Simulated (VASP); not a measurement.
# Al6N (I4/mmm) in VASP: further runs

The runs below take Al6N through single point, with PBE.

Everything below comes from runs of VASP 6.6.1. Logs are shortened: lines on timing, memory, paths and dates and some standing lists are left out, and cuts for length are marked.

**1. The cell of the first run**

Symmetry: I4/mmm, No. 139, tetragonal system. The conventional cell has a = 7.301 Å, b = 7.301 Å, c = 6.217 Å, α = 90.00°, β = 90.00°, γ = 90.00°. Within 3.4 Å of Al (site symmetry 2/m) lie 4 Al at 2.59 to 3.11 Å and 2 N at 3.01 Å. Al (site symmetry 4mm) has 1 N at 1.81 Å within 2.4 Å. N (site symmetry 4/mmm) has 2 Al at 1.81 Å within 2.4 Å.

The cell was generated, and may not be a known phase.

**2. Single point, PBE**

The input, INCAR:

```
PREC     = Accurate       # precision mode
ENCUT    = 600            # plane-wave cutoff, eV
EDIFF    = 1E-6           # SCF threshold, eV
ISMEAR   = 0              # smearing method
SIGMA    = 0.2            # smearing width, eV
LREAL    = F              # projectors in reciprocal space
LASPH    = T              # aspherical terms in the spheres
NELM     = 120            # most SCF steps
ALGO     = Normal         # electronic algorithm
ISIF     = 2              # what is computed and relaxed
LWAVE    = F              # write WAVECAR
LCHARG   = T              # write CHGCAR
GGA      = PE             # functional
LELF     = T              # ELF
LVHAR    = T            
NBANDS   = 20             # bands
GGA_COMPAT= F
```

The input, KPOINTS:

```
regular mesh
0
Gamma
  4 4 4
```

The input, POSCAR:

```
Al6N
1.0
   -3.6506853869      3.6506853869      3.1085982058
    3.6506853869     -3.6506853869      3.1085982058
    3.6506853869      3.6506853869     -3.1085982058
Al N
6 1
Direct
    0.5000000000      0.5000000000      0.5000000000
    0.0000000000      0.0000000000      0.5000000000
    0.5000000000      0.0000000000      0.0000000000
    0.0000000000      0.5000000000      0.0000000000
    0.2916231412      0.2916231412      0.0000000000
    0.7083768588      0.7083768588      0.0000000000
    0.0000000000      0.0000000000      0.0000000000
```

Potentials or basis: VASP PAW PBE potentials, release 64 (Al, N).

Started as:

```console
> cat potpaw_PBE.64/Al/POTCAR potpaw_PBE.64/N/POTCAR > POTCAR
> mpirun -np 1 vasp_std > vasp.out
```

OUTCAR:

```text
PREC = Accurate
   ENCUT = 600
   EDIFF = 1E-6
   ISMEAR = 0
   LREAL = F
   LASPH = T
   NELM = 120
   ISIF = 2
   GGA = PE

 ion  position               nearest neighbor table
   1  0.500  0.500  0.500-   6 2.59   5 2.59   2 3.11   2 3.11
   2  0.000  0.000  0.500-   5 2.59   6 2.59   1 3.11   1 3.11
   3  0.500  0.000  0.000-   5 2.59   6 2.59   4 3.11   4 3.11
   4  0.000  0.500  0.000-   5 2.59   6 2.59   3 3.11   3 3.11
   5  0.292  0.292  0.000-   7 1.81   6 2.59   4 2.59   1 2.59   3 2.59   2 2.59
   6  0.708  0.708  0.000-   7 1.81   5 2.59   4 2.59   2 2.59   3 2.59   1 2.59
   7  0.000  0.000  0.000-   5 1.81   6 1.81

  LATTYP: Found a body centered tetragonal cell.
 ALAT       =     7.3013707738
 C/A-ratio  =     0.8515108470

  Lattice vectors:

 A1 = (  -3.6506853869,   3.6506853869,   3.1085982058)
 A2 = (   3.6506853869,  -3.6506853869,   3.1085982058)
 A3 = (   3.6506853869,   3.6506853869,  -3.1085982058)

Analysis of symmetry for initial positions (statically):
=====================================================================
 Subroutine PRICEL returns:
 Original cell was already a primitive cell.

 Routine SETGRP: Setting up the symmetry group for a
 body centered tetragonal supercell.

 Subroutine GETGRP returns: Found 16 space group operations
 (whereof 16 operations were pure point group operations)
 out of a pool of 16 trial point group operations.

The static configuration has the point symmetry D_4h.

Analysis of symmetry for dynamics (positions and initial velocities):
=====================================================================
 Subroutine PRICEL returns:
 Original cell was already a primitive cell.

 Routine SETGRP: Setting up the symmetry group for a
 body centered tetragonal supercell.

 Subroutine GETGRP returns: Found 16 space group operations
 (whereof 16 operations were pure point group operations)
 out of a pool of 16 trial point group operations.

The dynamic configuration has the point symmetry D_4h.

 Subroutine INISYM returns: Found 16 space group operations
 (whereof 16 operations are pure point group operations),
 and found     1 'primitive' translations

----------------------------------------------------------------------------------------

                                     Primitive cell

  volume of cell :     165.7194

  direct lattice vectors                    reciprocal lattice vectors
    -3.650685387  3.650685387  3.108598206     0.000000000  0.136960583  0.160844203
     3.650685387 -3.650685387  3.108598206     0.136960583  0.000000000  0.160844203
     3.650685387  3.650685387 -3.108598206     0.136960583  0.136960583  0.000000000

  length of vectors
     6.026474126  6.026474126  6.026474126     0.211255909  0.211255909  0.193691514

  position of ions in fractional coordinates (direct lattice)
     0.500000000  0.500000000  0.500000000
     1.000000000  1.000000000  0.500000000
     0.500000000  0.000000000  0.000000000
     0.000000000  0.500000000  0.000000000
     0.291623141  0.291623141  0.000000000
     0.708376859  0.708376859  0.000000000
     0.000000000  0.000000000  0.000000000

  ion indices of the primitive-cell ions
   primitive index   ion index
                 1           1
                 2           2
                 3           3
                 4           4
                 5           5
                 6           6
                 7           7

----------------------------------------------------------------------------------------

 KPOINTS: regular mesh

Automatic generation of k-mesh.
 Grid dimensions read from file:
 generate k-points for:    4    4    4

 Generating k-lattice:

  Cartesian coordinates                     Fractional coordinates (reciprocal lattice)
     0.000000000  0.034240146  0.040211051     0.250000000  0.000000000 -0.000000000
     0.034240146  0.000000000  0.040211051     0.000000000  0.250000000 -0.000000000
     0.034240146  0.034240146  0.000000000     0.000000000  0.000000000  0.250000000

  Length of vectors
     0.052813977  0.052813977  0.048422879

  Shift w.r.t. Gamma in fractional coordinates (k-lattice)
     0.000000000  0.000000000  0.000000000

 Subroutine IBZKPT returns following result:
 ===========================================

 Found     13 irreducible k-points:

 Following reciprocal coordinates:
            Coordinates               Weight
  0.000000  0.000000  0.000000      1.000000
  0.250000  0.000000  0.000000      8.000000
  0.500000  0.000000  0.000000      4.000000
  0.250000  0.250000  0.000000      8.000000
  0.500000  0.250000  0.000000     16.000000
 -0.250000  0.250000  0.000000      4.000000
  0.500000  0.500000  0.000000      2.000000
  0.250000  0.250000  0.250000      2.000000
 -0.250000  0.250000  0.250000      4.000000
  0.500000  0.500000  0.250000      4.000000
 -0.250000  0.500000  0.250000      8.000000
 -0.250000 -0.250000  0.250000      2.000000
  0.500000  0.500000  0.500000      1.000000
   k-points           NKPTS =     13   k-points in BZ     NKDIM =     13   number of bands    NBANDS=     20
   number of dos      NEDOS =    301   number of ions     NIONS =      7
   total plane-waves  NPLWV = 110592
   dimension x,y,z NGX =    48 NGY =   48 NGZ =   48
   dimension x,y,z NGXF=    96 NGYF=   96 NGZF=   96
   ions per type =               6   1
   NGX,Y,Z   is equivalent  to a cutoff of  13.24, 13.24, 13.24 a.u.
   NGXF,Y,Z  is equivalent  to a cutoff of  26.48, 26.48, 26.48 a.u.
 SYSTEM =  unknown system
   PREC   = accura    normal or accurate (medium, high low for compatibility)
   ISTART =      0    job   : 0-new  1-cont  2-samecut
   ICHARG =      2    charge: 1-file 2-atom 10-const
   ISPIN  =      1    spin polarized calculation?
   LNONCOLLINEAR =      F non collinear calculations
   LSORBIT =      F    spin-orbit coupling
   LASPH  =      T    aspherical Exc in radial PAW
   ENCUT  =  600.0 eV  44.10 Ry    6.64 a.u.  12.04 12.04 12.04*2*pi/ulx,y,z
   NELM   =    120;   NELMIN=  2; NELMDL= -5     # of ELM steps
   EDIFF  = 0.1E-05   stopping-criterion for ELM
   LREAL  =      F    real-space projection
   EDIFFG = 0.1E-04   stopping-criterion for IOM
   NSW    =      0    number of steps for IOM
   IBRION =     -1    ionic relax: 0-MD 1-quasi-New 2-CG
   NFREE  =      0    steps in history (QN), initial steepest desc. (CG)
   ISIF   =      2    stress and relaxation
   ISYM   =      2    0-nonsym 1-usesym 2-fastsym
   POTIM  = 0.5000    time-step for ionic-motion
   TEBEG  =    0.0;   TEEND  =   0.0 temperature during run
   PSTRESS=    0.0 pullay stress
   NELECT =      23.0000    total number of electrons
   NUPDOWN=      -1.0000    fix difference up-down
   EMIN   =  10.00;   EMAX   =-10.00  energy-range for DOS
   EFERMI =   0.00;   METHOD = LEGACY
   ISMEAR =     0;   SIGMA  =   0.20  broadening in eV -4-tet -1-fermi 0-gaus
   EFERMI_NEDOS =   21; number of points for ismear=-14 and -15
   IALGO  =     38    algorithm
   IMIX   =      4    mixing-type and parameters
     AMIX     =   0.40;   BMIX     =  1.00
     AMIX_MAG =   1.60;   BMIX_MAG =  1.00
  volume/ion in A,a.u.               =      23.67       159.76
  Fermi-wavevector in a.u.,A,eV,Ry     =   0.847604  1.601739  9.774867  0.718432
  Thomas-Fermi vector in A             =   1.963136
   LORBIT       =      0    0 simple, 1 ext, 2 COOP (PROOUT), +10 PAW based schemes
   GGA     = PE    functional components
   LHFCALC =     F    Hartree Fock is set to
   AEXX    =    0.0000 exact exchange contribution
   IVDW    =     0    specifies the selected vdW correction
   LEPSILON=     F    determine dielectric tensor
   LRPA    =     F    only Hartree local field effects (RPA)
 non-spin polarized calculation
 Gauss-broadening in eV      SIGMA  =   0.20
  energy-cutoff  :      600.00
  volume of cell :      165.72
 maximum number of plane-waves:      5560
   NGX = 25   NGY = 25   NGZ = 25

 number of electron      23.0000001 magnetization

 Free energy of the ion-electron system (eV)
  ---------------------------------------------------
  ext. energy  EPLUGINS =         0.00000000
  ---------------------------------------------------
  free energy    TOTEN  =       -25.36874121 eV

  energy without entropy =      -25.29956664  energy(sigma->0) =      -25.33415392

 E-fermi :   3.4969     XC(G=0):  -8.4072

 val. band max:        3.4946079405   @ k =  -0.2500  -0.2500   0.2500
 cond. band min:       3.6496157845   @ k =  -0.2500   0.5000   0.2500
 fundamental gap:      0.1550078441
 Fermi energy:         3.4968979218

 k-point     1 :       0.0000    0.0000    0.0000
  band No.  band energies     occupation
      1     -10.6476      2.00000
      2      -3.9734      2.00000
      3      -2.7169      2.00000
      4      -0.5338      2.00000
      5      -0.5338      2.00000
      6      -0.3677      2.00000
[... 12 lines left out ...]
     19       7.2737      0.00000
     20       7.5191      0.00000

 k-point     2 :       0.2500    0.0000    0.0000
  band No.  band energies     occupation
      1     -10.6250      2.00000
      2      -4.1724      2.00000
      3      -2.3173      2.00000
      4      -1.2629      2.00000
      5      -0.8698      2.00000
      6      -0.5609      2.00000
[... 12 lines left out ...]
     19       7.3914      0.00000
     20       8.0620      0.00000

 k-point     3 :       0.5000    0.0000    0.0000
  band No.  band energies     occupation
      1     -10.6021      2.00000
      2      -4.3050      2.00000
      3      -1.9811      2.00000
      4      -1.4984      2.00000
      5      -1.3829      2.00000
      6      -1.0219      2.00000
[... 12 lines left out ...]
     19       7.3578      0.00000
     20       7.3770      0.00000

 k-point     4 :       0.2500    0.2500    0.0000
  band No.  band energies     occupation
      1     -10.6022      2.00000
      2      -4.2903      2.00000
      3      -2.0384      2.00000
      4      -1.7337      2.00000
      5      -1.4364      2.00000
      6      -0.4700      2.00000
[... 12 lines left out ...]
     19       6.7453      0.00000
     20       7.5272      0.00000

 k-point     5 :       0.5000    0.2500    0.0000
  band No.  band energies     occupation
      1     -10.6110      2.00000
      2      -4.0020      2.00000
      3      -2.6613      2.00000
      4      -2.0570      2.00000
      5      -0.9644      2.00000
      6      -0.3276      2.00000
[... 12 lines left out ...]
     19       7.2393      0.00000
     20       7.5282      0.00000
[... 100 lines left out ...]
      6       0.6441      2.00000
[... 12 lines left out ...]
     19       6.9460      0.00000
     20       7.6116      0.00000

 k-point    11 :      -0.2500    0.5000    0.2500
  band No.  band energies     occupation
      1     -10.5985      2.00000
      2      -3.9649      2.00000
      3      -2.6093      2.00000
      4      -2.4082      2.00000
      5      -1.1826      2.00000
      6      -0.1437      2.00000
[... 12 lines left out ...]
     19       7.8459      0.00000
     20       7.9256      0.00000

 k-point    12 :      -0.2500   -0.2500    0.2500
  band No.  band energies     occupation
      1     -10.6029      2.00000
      2      -4.3275      2.00000
      3      -1.9104      2.00000
      4      -1.9104      2.00000
      5      -1.1693      2.00000
      6       0.2224      2.00000
[... 12 lines left out ...]
     19       7.0483      0.00000
     20       7.7553      0.00000

 k-point    13 :       0.5000    0.5000    0.5000
  band No.  band energies     occupation
      1     -10.5949      2.00000
      2      -3.3639      2.00000
      3      -2.7836      2.00000
      4      -2.7836      2.00000
      5      -2.3579      2.00000
      6       1.0790      2.00000
[... 12 lines left out ...]
     19       7.2825      0.00000
     20       8.3919      0.00000

------------------------ aborting loop because EDIFF is reached ----------------------------------------

  FORCE on cell =-STRESS in cart. coord.  units (eV):
  Direction    XX          YY          ZZ          XY          YZ          ZX
  --------------------------------------------------------------------------------------
  -------------------------------------------------------------------------------------
  Total        0.5157239      0.5157239     -0.3439264      0.0000000      0.0000000     -0.0000000
  in kB        4.9860250      4.9860250     -3.3250844      0.0000000      0.0000000     -0.0000000
  external PRESSURE =       2.2156552 kB  Pullay stress =       0.0000000 kB

 VOLUME and BASIS-vectors are now :
 -----------------------------------------------------------------------------
  energy-cutoff  :      600.00
  volume of cell :      165.72
      direct lattice vectors                 reciprocal lattice vectors
    -3.650685387  3.650685387  3.108598206     0.000000000  0.136960583  0.160844203
     3.650685387 -3.650685387  3.108598206     0.136960583  0.000000000  0.160844203
     3.650685387  3.650685387 -3.108598206     0.136960583  0.136960583  0.000000000

 POSITION                                       TOTAL-FORCE (eV/Angst)
 -----------------------------------------------------------------------------------
      1.82534      1.82534      1.55430        -0.000000     -0.000000      0.000000
      1.82534      1.82534     -1.55430        -0.000000     -0.000000     -0.000000
     -1.82534      1.82534      1.55430        -0.000000     -0.000000      0.000000
      1.82534     -1.82534      1.55430        -0.000000     -0.000000      0.000000
      0.00000      0.00000      1.81308        -0.000000     -0.000000     -0.008068
      0.00000      0.00000      4.40412         0.000000      0.000000      0.008068
      0.00000      0.00000      0.00000        -0.000000     -0.000000      0.000000
 -----------------------------------------------------------------------------------
    total drift:                                0.000000      0.000000     -0.000000

  FREE ENERGIE OF THE ION-ELECTRON SYSTEM (eV)
  ---------------------------------------------------
  free  energy   TOTEN  =       -25.3687412078 eV

  energy  without entropy=      -25.2995666373  energy(sigma->0) =      -25.33415392
```

It took 54 s on 1 thread of Intel Xeon (Emerald Rapids), shared host; peak memory 0.33 GiB.

What came out:

* Free energy: -25.3687 eV
* Pressure: 0.2 GPa
* Largest force: 0.008 eV/Å
* Band gap on the k mesh: zero (an odd number of electrons rules out a gap without spin polarisation)

Forces in eV/Å, atoms in the order of the input:
```
Al   0.000  0.000  0.000
Al   0.000  0.000  0.000
Al   0.000  0.000  0.000
Al   0.000  0.000  0.000
Al   0.000  0.000 -0.008
Al   0.000  0.000  0.008
N    0.000  0.000  0.000
```

Stress tensor (GPa, compression positive):
```
 0.50  0.00  0.00
 0.00  0.50  0.00
 0.00  0.00 -0.33
```

(Continued in part 2 of 2.)

The gap in the log of VASP goes by the Fermi energy; the results here count the filled bands.